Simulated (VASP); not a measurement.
# B2Ru3 (P-3m1) in VASP: notebook

B2Ru3 is run at these levels: PBE; tasks: single point.

Program: VASP 6.6.1. These are calculated values, not measurements. Logs are shortened: lines on timing, memory, paths and dates and some standing lists are left out, and cuts for length are marked.

### Step 1. The cell of the first run

The structure is trigonal, space group P-3m1 (No. 164). Conventional cell: a = 3.617 Å, b = 3.617 Å, c = 4.387 Å, α = 90.00°, β = 90.00°, γ = 120.00°. Within 2.9 Å of B (site symmetry 3m) lie 8 Ru at 2.18 to 2.30 Å and 3 B at 2.43 Å. Ru (site symmetry 3m) has 5 B at 2.18 to 2.30 Å and 6 Ru at 2.42 to 2.62 Å within 2.9 Å. Within 2.9 Å of Ru (site symmetry -3m) lie 6 B at 2.18 Å and 6 Ru at 2.62 Å.

The cell was generated, and may not be a known phase.

### Step 2. Single point, PBE

Input file INCAR:

```
SYSTEM = B2Ru3
ALGO = Normal ; EDIFF = 1E-6
ENCUT = 520 ; GGA = PE
ISIF = 2 ; ISMEAR = 0
LASPH = .True. ; LCHARG = .False.
LREAL = .False. ; LWAVE = .False.
NBANDS = 32 ; NELM = 60
PREC = Accurate ; SIGMA = 0.1
```

Input file KPOINTS:

```
k-points
0
Gamma
  6 6 4
  0 0 0
```

Input file POSCAR:

```
B2Ru3
1.0
    3.6169992600      0.0000000000      0.0000000000
   -1.8084996300      3.1324132400      0.0000000000
    0.0000000000      0.0000000000      4.3871154300
B Ru
2 3
Direct
    0.6666666700      0.3333333300      0.8575603400
    0.3333333300      0.6666666700      0.1424396600
    0.6666666700      0.3333333300      0.3600405200
    0.3333333300      0.6666666700      0.6399594800
    0.0000000000      0.0000000000      0.0000000000
```

Potentials or basis: VASP PAW PBE potentials, release 64 (B, Ru_pv).

The run is started by

```console
$ cat potpaw_PBE.64/B/POTCAR potpaw_PBE.64/Ru_pv/POTCAR > POTCAR
$ mpirun -np 1 vasp_std > vasp.out
```

OUTCAR:

```text
SYSTEM = B2Ru3
   EDIFF = 1E-6
   ENCUT = 520
   GGA = PE
   ISIF = 2
   ISMEAR = 0
   LASPH = .True.
   LREAL = .False.
   NELM = 60
   PREC = Accurate

 ion  position               nearest neighbor table
   1  0.667  0.333  0.858-   5 2.18   5 2.18   5 2.18   3 2.18   3 2.20   4 2.30   4 2.30   4 2.30

   2  0.333  0.667  0.142-   5 2.18   5 2.18   5 2.18   4 2.18   4 2.20   3 2.30   3 2.30   3 2.30

   3  0.667  0.333  0.360-   1 2.18   1 2.20   2 2.30   2 2.30   2 2.30   4 2.42   4 2.42   4 2.42
                             5 2.62   5 2.62   5 2.62
   4  0.333  0.667  0.640-   2 2.18   2 2.20   1 2.30   1 2.30   1 2.30   3 2.42   3 2.42   3 2.42
                             5 2.62   5 2.62   5 2.62
   5  0.000  0.000  0.000-   1 2.18   2 2.18   2 2.18   1 2.18   1 2.18   2 2.18   3 2.62   4 2.62
                             3 2.62   4 2.62   3 2.62   4 2.62

  LATTYP: Found a hexagonal cell.
 ALAT       =     3.6169992600
 C/A-ratio  =     1.2129157665

  Lattice vectors:

 A1 = (   3.6169992600,   0.0000000000,   0.0000000000)
 A2 = (  -1.8084996300,   3.1324132400,   0.0000000000)
 A3 = (   0.0000000000,   0.0000000000,   4.3871154300)

Analysis of symmetry for initial positions (statically):
=====================================================================
 Subroutine PRICEL returns:
 Original cell was already a primitive cell.

 Routine SETGRP: Setting up the symmetry group for a
 hexagonal supercell.

 Subroutine GETGRP returns: Found 12 space group operations
 (whereof 12 operations were pure point group operations)
 out of a pool of 24 trial point group operations.

The static configuration has the point symmetry D_3d.

Analysis of symmetry for dynamics (positions and initial velocities):
=====================================================================
 Subroutine PRICEL returns:
 Original cell was already a primitive cell.

 Routine SETGRP: Setting up the symmetry group for a
 hexagonal supercell.

 Subroutine GETGRP returns: Found 12 space group operations
 (whereof 12 operations were pure point group operations)
 out of a pool of 24 trial point group operations.

The dynamic configuration has the point symmetry D_3d.

 Subroutine INISYM returns: Found 12 space group operations
 (whereof 12 operations are pure point group operations),
 and found     1 'primitive' translations

----------------------------------------------------------------------------------------

[... 99 lines left out ...]
   EDIFFG = 0.1E-04   stopping-criterion for IOM
   NSW    =      0    number of steps for IOM
   IBRION =     -1    ionic relax: 0-MD 1-quasi-New 2-CG
   NFREE  =      0    steps in history (QN), initial steepest desc. (CG)
   ISIF   =      2    stress and relaxation
   ISYM   =      2    0-nonsym 1-usesym 2-fastsym
   POTIM  = 0.5000    time-step for ionic-motion
   TEBEG  =    0.0;   TEEND  =   0.0 temperature during run
   PSTRESS=    0.0 pullay stress
   NELECT =      48.0000    total number of electrons
   NUPDOWN=      -1.0000    fix difference up-down
   EMIN   =  10.00;   EMAX   =-10.00  energy-range for DOS
   EFERMI =   0.00;   METHOD = LEGACY
   ISMEAR =     0;   SIGMA  =   0.10  broadening in eV -4-tet -1-fermi 0-gaus
   EFERMI_NEDOS =   21; number of points for ismear=-14 and -15
   IALGO  =     38    algorithm
   IMIX   =      4    mixing-type and parameters
     AMIX     =   0.40;   BMIX     =  1.00
     AMIX_MAG =   1.60;   BMIX_MAG =  1.00
  volume/ion in A,a.u.               =       9.94        67.09
  Fermi-wavevector in a.u.,A,eV,Ry     =   1.618154  3.057867 35.625780  2.618421
  Thomas-Fermi vector in A             =   2.712463
   LORBIT       =      0    0 simple, 1 ext, 2 COOP (PROOUT), +10 PAW based schemes
   GGA     = PE    functional components
   LHFCALC =     F    Hartree Fock is set to
   AEXX    =    0.0000 exact exchange contribution
   IVDW    =     0    specifies the selected vdW correction
   LEPSILON=     F    determine dielectric tensor
   LRPA    =     F    only Hartree local field effects (RPA)
 non-spin polarized calculation
 Gauss-broadening in eV      SIGMA  =   0.10
  energy-cutoff  :      520.00
  volume of cell :       49.71
 maximum number of plane-waves:      1361
 NGX is ok and might be reduce to    28

 number of electron      48.0000003 magnetization

 Free energy of the ion-electron system (eV)
  ---------------------------------------------------
  ext. energy  EPLUGINS =         0.00000000
  ---------------------------------------------------
  free energy    TOTEN  =       -39.06127642 eV

  energy without entropy =      -39.03738289  energy(sigma->0) =      -39.04932966

 E-fermi :  12.9381     XC(G=0): -14.0849

 val. band max:       12.9284771730   @ k =   0.1667   0.1667   0.2500
 cond. band min:      12.9390738529   @ k =   0.0000   0.1667   0.2500
 fundamental gap:      0.0105966799
 Fermi energy:        12.9380709672

 k-point     1 :       0.0000    0.0000    0.0000
  band No.  band energies     occupation
      1     -30.3930      2.00000
      2     -30.3930      2.00000
      3     -30.3417      2.00000
      4     -30.1309      2.00000
      5     -30.0632      2.00000
      6     -30.0632      2.00000
[... 829 lines left out ...]
     31      21.2912      0.00000
     32      21.2912      0.00000

------------------------ aborting loop because EDIFF is reached ----------------------------------------

  FORCE on cell =-STRESS in cart. coord.  units (eV):
  Direction    XX          YY          ZZ          XY          YZ          ZX
  --------------------------------------------------------------------------------------
  -------------------------------------------------------------------------------------
  Total       13.8564163     13.8564163     15.2778597      0.0000000      0.0000000     -0.0000000
  in kB      446.6372844    446.6372831    492.4550192      0.0000000      0.0000000     -0.0000000
  external PRESSURE =     461.9098623 kB  Pullay stress =       0.0000000 kB

 VOLUME and BASIS-vectors are now :
 -----------------------------------------------------------------------------
  energy-cutoff  :      520.00
  volume of cell :       49.71
      direct lattice vectors                 reciprocal lattice vectors
     3.616999260  0.000000000  0.000000000     0.276472271  0.159621340  0.000000000
    -1.808499630  3.132413240  0.000000000     0.000000000  0.319242681  0.000000000
     0.000000000  0.000000000  4.387115430     0.000000000  0.000000000  0.227940207

 POSITION                                       TOTAL-FORCE (eV/Angst)
 -----------------------------------------------------------------------------------
      1.80850      1.04414      3.76222         0.000000      0.000000     -0.652693
     -0.00000      2.08828      0.62490        -0.000000      0.000000      0.652693
      1.80850      1.04414      1.57954        -0.000000      0.000000     -1.735644
     -0.00000      2.08828      2.80758         0.000000     -0.000000      1.735644
      0.00000      0.00000      0.00000         0.000000      0.000000      0.000000
 -----------------------------------------------------------------------------------
    total drift:                               -0.000000      0.000000      0.000000

  FREE ENERGIE OF THE ION-ELECTRON SYSTEM (eV)
  ---------------------------------------------------
  free  energy   TOTEN  =       -39.0612764194 eV

  energy  without entropy=      -39.0373828937  energy(sigma->0) =      -39.04932966
```

OSZICAR:

```text
N       E                     dE             d eps       ncg     rms          rms(c)
DAV:   1     0.521029979254E+03    0.52103E+03   -0.27765E+04  1536   0.162E+03
DAV:   2    -0.265203256469E+02   -0.54755E+03   -0.52703E+03  1672   0.496E+02
DAV:   3    -0.431305781971E+02   -0.16610E+02   -0.16164E+02  1832   0.910E+01
DAV:   4    -0.433404762339E+02   -0.20990E+00   -0.20971E+00  1752   0.954E+00
DAV:   5    -0.433454073053E+02   -0.49311E-02   -0.49308E-02  1880   0.135E+00    0.397E+01
DAV:   6    -0.396573339535E+02    0.36881E+01   -0.19784E+01  1704   0.362E+01    0.103E+01
DAV:   7    -0.401374065638E+02   -0.48007E+00   -0.80879E+00  1720   0.278E+01    0.119E+01
DAV:   8    -0.390830718646E+02    0.10543E+01   -0.23903E+00  1680   0.168E+01    0.625E+00
DAV:   9    -0.390651724750E+02    0.17899E-01   -0.10334E-01  1688   0.219E+00    0.970E-01
DAV:  10    -0.390613842812E+02    0.37882E-02   -0.13991E-02  1760   0.130E+00    0.168E-01
DAV:  11    -0.390612790835E+02    0.10520E-03   -0.10461E-03  1792   0.325E-01    0.647E-02
DAV:  12    -0.390612801010E+02   -0.10175E-05   -0.12693E-04  1912   0.860E-02    0.384E-02
DAV:  13    -0.390612760156E+02    0.40854E-05   -0.66963E-06  1672   0.247E-02    0.750E-03
DAV:  14    -0.390612764194E+02   -0.40372E-06   -0.48376E-07   944   0.713E-03
   1 F= -.39061276E+02 E0= -.39049330E+02  d E =-.238935E-01
```

stdout:

```text
POSCAR found type information on POSCAR B Ru
 POSCAR found :  2 types and       5 ions
 scaLAPACK will be used
 LDA part: xc-table for (Slater+PW92), standard interpolation
 POSCAR, INCAR and KPOINTS ok, starting setup
 FFT: planning ... GRIDC
 FFT: planning ... GRID_SOFT
 FFT: planning ... GRID
 WAVECAR not read
 entering main loop
```

Run time: 85 s. Hardware: 1 thread of Intel Xeon 8259CL, shared host; peak memory 0.15 GiB.

What came out:

- Free energy: -39.0613 eV
- Pressure: 46.2 GPa
- Largest force: 1.736 eV/Å
- Band gap on the k mesh: zero (bands 24 and 25 overlap by 1.06 eV)

Forces on the atoms (eV/Å):
```
B    0.000  0.000 -0.653
B    0.000  0.000  0.653
Ru   0.000  0.000 -1.736
Ru   0.000  0.000  1.736
Ru   0.000  0.000  0.000
```

Caveat: the cell stands under pressure; forces of over 1 eV/Å act on the atoms, so gaps and moduli don't describe the material at rest.

### Step 3. Single point, PBE

This run uses another cell than the first one, of 11.12 Å³/atom.

Input file INCAR:

```
SYSTEM = B2Ru3
PREC     = Accurate       ! precision mode
ENCUT    = 520            ! plane-wave cutoff, eV
EDIFF    = 1E-7           ! SCF threshold, eV
ISMEAR   = 0              ! smearing method
SIGMA    = 0.1            ! smearing width, eV
LREAL    = .False.        ! projectors in reciprocal space
LASPH    = .True.         ! aspherical terms in the spheres
NELM     = 80             ! most SCF steps
ALGO     = Normal         ! electronic algorithm
ISIF     = 2              ! what is computed and relaxed
LWAVE    = .False.        ! write WAVECAR
LCHARG   = .False.        ! write CHGCAR
GGA      = PE             ! functional
NBANDS   = 32             ! bands
```

Input file KPOINTS:

```
Automatic mesh
0
Gamma
  6 6 4
  0 0 0
```

Input file POSCAR:

```
B2Ru3
1.0
    2.9355933023      0.0000000000      0.0000000000
   -1.4677966512      2.5422983750      0.0000000000
    0.0000000000      0.0000000000      7.4484543506
B Ru
2 3
Direct
    0.6666666667      0.3333333333      0.8106839029
    0.3333333333      0.6666666667      0.1893160971
    0.6666666667      0.3333333333      0.3563534738
    0.3333333333      0.6666666667      0.6436465262
    0.0000000000      0.0000000000      0.0000000000
```

Potentials or basis: VASP PAW PBE potentials, release 64 (B, Ru_pv).

The run is started by

```console
$ cat potpaw_PBE.64/B/POTCAR potpaw_PBE.64/Ru_pv/POTCAR > POTCAR
$ mpirun -np 1 vasp_std > vasp.out
```

It took 95 s on 1 thread of Intel Xeon 8259CL, shared host; peak memory 0.17 GiB.

Results (log left out):

- Free energy: -41.1506 eV
- Pressure: 0.1 GPa
- Largest force: 0.028 eV/Å
- Band gap on the k mesh: zero (bands 24 and 25 overlap by 1.84 eV)

Forces in eV/Å, atoms in the order of the input:
```
B    0.000  0.000  0.012
B    0.000  0.000 -0.012
Ru   0.000  0.000  0.028
Ru   0.000  0.000 -0.028
Ru   0.000  0.000  0.000
```

Levels at points of the mesh, in eV from the Fermi level:
```tsv
k point	band 21	band 22	band 23	band 24	band 25	band 26	band 27	band 28	band 29	band 30
(0.00, 0.00, 0.00)	-1.88	-1.47	-1.47	-1.07	-1.07	-0.27	-0.27	2.25	2.84	5.28
(0.50, 0.00, 0.00)	-0.27	-0.09	0.19	0.20	0.30	0.60	0.80	2.54	2.71	3.28
(0.00, 0.00, 0.50)	-1.98	-1.98	-1.78	-1.42	-1.42	0.07	0.07	1.68	3.24	5.75
(0.50, 0.00, 0.50)	-1.50	-0.52	0.22	0.27	0.38	0.68	1.93	2.02	2.81	4.79
```

Caveat: the k points lie up to 0.41 Å⁻¹ apart, too coarse for converged energies and pressures of a metal.

The gap in the log of VASP goes by the Fermi energy; the results here count the filled bands.